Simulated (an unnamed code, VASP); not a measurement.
## LiMg2: VASP beside the unnamed code

The input INCAR:

```
PREC     = Accurate       # precision mode
ENCUT    = 520            # plane-wave cutoff, eV
EDIFF    = 1E-8           # SCF threshold, eV
ISMEAR   = -1             # smearing method
SIGMA    = 0.05           # smearing width, eV
LREAL    = False          # projectors in reciprocal space
LASPH    = True           # aspherical terms in the spheres
NELM     = 60             # most SCF steps
ALGO     = Normal         # electronic algorithm
ISIF     = 2              # what is computed and relaxed
LWAVE    = False          # write WAVECAR
LCHARG   = False          # write CHGCAR
GGA      = CA             # functional
LEFG     = True         
NBANDS   = 10             # bands
```

The input KPOINTS:

```
Automatic mesh
0
Gamma
  11 11 11
```

The input POSCAR:

```
LiMg2
1.0
    5.4301842578     -1.7269174650      0.0000000000
    5.4301842578      1.7269174650      0.0000000000
   -1.0979693164      0.0000000000      3.2863528843
Li Mg
1 2
Direct
    0.5000000000      0.5000000000      0.5000000000
    0.8413175900      0.8413175900      0.8411383200
    0.1586824100      0.1586824100      0.1588616800
```

Input for the unnamed code:

```yaml
crystal:
  lattice:
    - [5.4301842578, -1.726917465, 0.0]
    - [5.4301842578, 1.726917465, 0.0]
    - [-1.0979693164, 0.0, 3.2863528843]
  atoms:
    - { symbol: Li, position: [0.5, 0.5, 0.5] }
    - { symbol: Mg, position: [0.84131759, 0.84131759, 0.84113832] }
    - { symbol: Mg, position: [0.15868241, 0.15868241, 0.15886168] }
kpoints:
  mp_grid: { grid: [11, 11, 11] }
scf:
  occupations: { method: fermi_dirac, width: 0.05 }
hamiltonian:
  xc: lda
  pseudopotentials: { kind: all_electron, datasets: crystal }
output:
  forces: true
  stress: true
  eigenvalues: true
  efg: { contact_densities: true }
```

Change from the starting cell: volume scaled by 1, crystal datasets.

Alike in both runs: task electric field gradients; functional LDA; k mesh 11 × 11 × 11; occupations fermi-dirac, width 0.05 eV; no spin polarisation.

```csv
,VASP,unnamed code
version,VASP 6.6.1,unnamed code
potentials or method,"VASP PAW LDA potentials, release 64 (Li_sv, Mg), cutoff 520 eV","all-electron PAW with datasets made for the crystal, scalar-relativistic"
```

The unnamed code gave:

| Property | Result |
| --- | --- |
| size of Vzz on the site where it differs most (V/Å²) | 3.1 |

**Question.** What did VASP give for the same quantities?

**Answer.** Size of Vzz on the site where it differs most (V/Å²): 3.0.

LDA's correlation is that of Perdew and Zunger in VASP and of Perdew and Wang (1992) in the unnamed code. The unnamed code ran all-electron here, and VASP with PAW potentials.

Noted on VASP's run: the cutoff is under 1.25 times that of the potentials, so the pressure is a little rough.

Run times:

- unnamed code: 11 s of wall time on 1 thread of an Arm Neoverse V1, started by `dft run input.yaml --threads 1 --pin off --max-ram 3072MiB --backend cpu --events-out ev --progress --plain --runs-dir out`.

Each time is that of a single run on a shared host, so it is rough. A run may also have computed things that aren't shown. The unnamed code was a development build. These times show the scale of the cost.
